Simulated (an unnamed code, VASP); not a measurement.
## Two plane-wave programs on In2GaN3

File POSCAR:

```
In2GaN3
1.0
   -1.7009427086      1.7009427086      7.3026299444
    1.7009427086     -1.7009427086      7.3026299444
    1.7009427086      1.7009427086     -7.3026299444
Ga N In
1 3 2
Direct
    0.0000000000      0.0000000000      0.0000000000
    0.4296274191      0.9296274191      0.5000000000
    0.7500000000      0.2500000000      0.5000000000
    0.0703725809      0.5703725809      0.5000000000
    0.3395418763      0.3395418763      0.0000000000
    0.6604581237      0.6604581237      0.0000000000
```

INCAR.step1

```
PREC = Accurate
ENCUT = 520
ISMEAR = -1
SIGMA = 0.02
LREAL = False
LASPH = True
NELM = 80
NBANDS = 36
GGA = PE
ALGO = Normal
EDIFF = 1E-4
LWAVE = True
LCHARG = False
```

File INCAR.step2:

```
PREC = Accurate
ENCUT = 520
EDIFF = 1E-6
ISMEAR = -1
SIGMA = 0.02
LREAL = False
LASPH = True
NELM = 80
ALGO = Normal
ISIF = 2
LWAVE = False
LCHARG = False
METAGGA = R2SCAN
LMIXTAU = True
NBANDS = 36
ISTART = 1
```

The input KPOINTS:

```
regular mesh
0
Gamma
  8 8 8
```

Input for the unnamed code:

```yaml
crystal:
  lattice:
    - [-1.7009427086, 1.7009427086, 7.3026299444]
    - [1.7009427086, -1.7009427086, 7.3026299444]
    - [1.7009427086, 1.7009427086, -7.3026299444]
  atoms:
    - { symbol: Ga, position: [0.0, 0.0, 0.0] }
    - { symbol: "N", position: [0.4296274191, 0.9296274191, 0.5] }
    - { symbol: In, position: [0.3395418763, 0.3395418763, 0.0] }
    - { symbol: "N", position: [0.75, 0.25, 0.5] }
    - { symbol: In, position: [0.6604581237, 0.6604581237, 0.0] }
    - { symbol: "N", position: [0.0703725809, 0.5703725809, 0.5] }
kpoints:
  mp_grid: { grid: [8, 8, 8] }
hamiltonian:
  xc: r2scan
scf:
  occupations: { method: fermi_dirac, width: 0.02 }
  n_extra_bands: 5
output:
  forces: true
  stress: true
  eigenvalues: true
```

Alike in both runs: task single point; functional r2SCAN; k mesh 8 × 8 × 8; occupations fermi-dirac, width 0.02 eV; no spin polarisation.

|  | VASP | unnamed code |
| --- | --- | --- |
| version | VASP 6.6.1 | unnamed code |
| potentials or method | VASP PAW PBE potentials, release 64 (Ga_d, N, In_d) | plane waves, PAW |
| plane-wave cutoff (eV) | 520 | 500 |
| valence electrons in the cell | 54 | 54 |

|  | VASP | unnamed code | unnamed code less VASP |
| --- | --- | --- | --- |
| pressure (GPa) | 0.6 | 0.0 | -0.61 |
| rms of the force components (eV/Å) | 0.008 | 0.002 | -0.0060 |

VASP's potentials were made for PBE, not for r2SCAN.

How long it took:

- unnamed code: 17 s of wall time on 2 threads of an Arm Neoverse V2, started by `dft run input.yaml --threads 2 --pin off --max-ram 3686MiB --backend cpu --events-out ev --progress --plain --runs-dir out`.

Each run was timed once on a host shared with other jobs, which can slow it. A time includes anything else that the run computed. The unnamed code was a development build. These times show the scale of the cost.
